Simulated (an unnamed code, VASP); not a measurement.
**BRu4: VASP beside the unnamed code**

```
B Ru
1.0
    -2.44828    2.44828    2.44828
     2.44828   -2.44828    2.44828
     2.44828    2.44828   -2.44828
B Ru
1 4
Direct
  0.00000 0.00000 0.00000
  0.50000 0.50000 0.50000
  0.50000 0.00000 0.00000
  0.00000 0.00000 0.50000
  0.00000 0.50000 0.00000
```

Change from the starting cell: species swapped into the Hg4Pt type (Im-3m, No. 229).

Alike in both runs: task relaxation of cell and atoms; functional PBE; k mesh 6 × 6 × 6; occupations gaussian, width 0.1 eV; no spin polarisation.

```csv
,VASP,unnamed code
version,VASP 6.6.1,unnamed code
potentials or method,"VASP PAW PBE potentials, release 64 (B, Ru_pv), cutoff 600 eV","scalar-relativistic, plane waves, PAW"
valence electrons in the cell,59,67
```

```csv
,VASP,unnamed code,unnamed code less VASP
"gap on the k mesh at the Fermi level, each at its own relaxed structure (eV)",none,none,-
relaxed volume (Å³/atom),13.90,13.90,-0.007
relaxed cell length with the largest relative difference (Å),4.487,4.486,-0.0008
```

A gap of «none» marks a metal or a gap that the smearing closes. VASP's potentials hold 59 valence electrons a cell and the unnamed code's 67, so a difference there can come from the potentials and not from the codes.

Noted on VASP's run: the volume moved by over 15 %.

How long it took:

|  | VASP | unnamed code |
| --- | --- | --- |
| wall time | not given | 10 s |
| run on | 1 core | 1 thread |
| processor | AMD EPYC 9R14 (Zen 4) | Intel Xeon at 2.7 GHz |
| launch command | `mpirun -np 1 vasp_std > vasp.out` | `dft run input.yaml --threads 1 --pin off --max-ram 2560MiB --backend cpu --events-out ev --progress --plain --runs-dir out` |

Each time is that of a single run on a host shared with other jobs, which can slow it. The unnamed code's time covers its whole relaxation, of 5 steps. The unnamed code was a development build.
